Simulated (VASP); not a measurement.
**Bi: relaxation of cell and atoms with PBEsol**

Bi:

```
CELL_PARAMETERS angstrom
-1.95637 1.95637 1.95637
1.95637 -1.95637 1.95637
1.95637 1.95637 -1.95637
ATOMIC_POSITIONS crystal
Bi 0.00000 0.00000 0.00000
```

This isn't the form of Bi at room conditions, which is rhombohedral.

```yaml
Program: VASP 6.6.1
Task: relaxation of cell and atoms
Functional: PBEsol
Potentials_or_basis: VASP PAW PBE potentials, release 64 (Bi_d)
Cutoff: 500 eV
k_mesh: 16 × 16 × 16
Occupations: fermi-dirac, width 0.15 eV
Spin: no spin polarisation
Dipole_correction: no
Further_INCAR_settings: ALGO = Normal; EDIFF = 1e-07; IBRION = 2; EDIFFG = -0.001; NSW = 80; ISIF = 3
```

```
Relaxed volume                        : 30.02 Å³/atom
Relaxed cell                          : a = 3.391 Å, b = 3.391 Å, c = 3.391 Å, α = 109.47°, β = 109.47°, γ = 109.47°
Space group after relaxing (to 0.1 Å) : Im-3m (No. 229)
Energy gained by relaxing             : 0.0 meV/atom
Ionic steps                           : 3
Pressure after relaxing               : 0.0 GPa
Band gap on the k mesh                : zero (an odd number of electrons rules out a gap without spin polarisation)
```

Final structure:
```
Bi
1.0
    -1.95798    1.95798    1.95798
     1.95798   -1.95798    1.95798
     1.95798    1.95798   -1.95798
Bi
1
Direct
  0.00000 0.00000 0.00000
```

Levels at points of the mesh, in eV from the Fermi level:
```
           k point  band 5  band 6  band 7  band 8  band 9  band 10
(0.00, 0.00, 0.00)  -22.82  -13.78    5.39    5.39    5.39     9.58
(0.50, 0.00, 0.00)  -22.73  -10.52   -5.28    1.65    3.56     6.10
(0.50, 0.50, 0.50)  -22.75   -8.25   -1.88   -1.88   -1.88     3.49
```

It took 100 s on 1 thread of Intel Xeon 8481C, on a shared host, peak memory 0.19 GiB.

Caveat: the PAW data sets were made with another functional, which shifts forces and pressure a little; spin-orbit coupling is left out, which moves the levels of the heavy elements.
